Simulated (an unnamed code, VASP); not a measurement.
# Fe in VASP and in the unnamed code

```xyz
1
Lattice="2.4590 0.0000 0.0000 -1.2295 2.1296 0.0000 0.0000 0.0000 2.3747" Properties=species:S:1:pos:R:3 pbc="T T T"
Fe    0.0000    0.0000    0.0000
```

Alike in both runs: task relaxation of cell and atoms; functional PBE; k mesh 27 × 27 × 24; occupations gaussian, width 0.1 eV; collinear spin.

|  | VASP | unnamed code |
| --- | --- | --- |
| version | VASP 6.6.1 | unnamed code |
| potentials or method | VASP PAW PBE potentials, release 64 (Fe) | scalar-relativistic, plane waves, PAW |
| plane-wave cutoff (eV) | 600 | 420 |
| valence electrons in the cell | 8 | 16 |

|  | VASP | unnamed code | unnamed code less VASP |
| --- | --- | --- | --- |
| gap on the k mesh at the Fermi level, each at its own relaxed structure (eV) | none | none | - |
| net moment per atom (μB) | 2.46 | 2.46 | -0.006 |
| size of the moment on the site where the two differ most (μB) | 2.45 | 2.44 | -0.012 |
| relaxed volume (Å³/atom) | 12.65 | 12.67 | +0.021 |
| relaxed length of the cell vector where the two differ most in proportion (Å) | 2.377 | 2.381 | +0.0033 |

Site moments also hang on the region over which each program counts them. A gap of «none» marks a metal or a gap that the smearing closes. VASP's potentials hold 8 valence electrons a cell and the unnamed code's 16, so a difference there can come from the potentials and not from the codes.
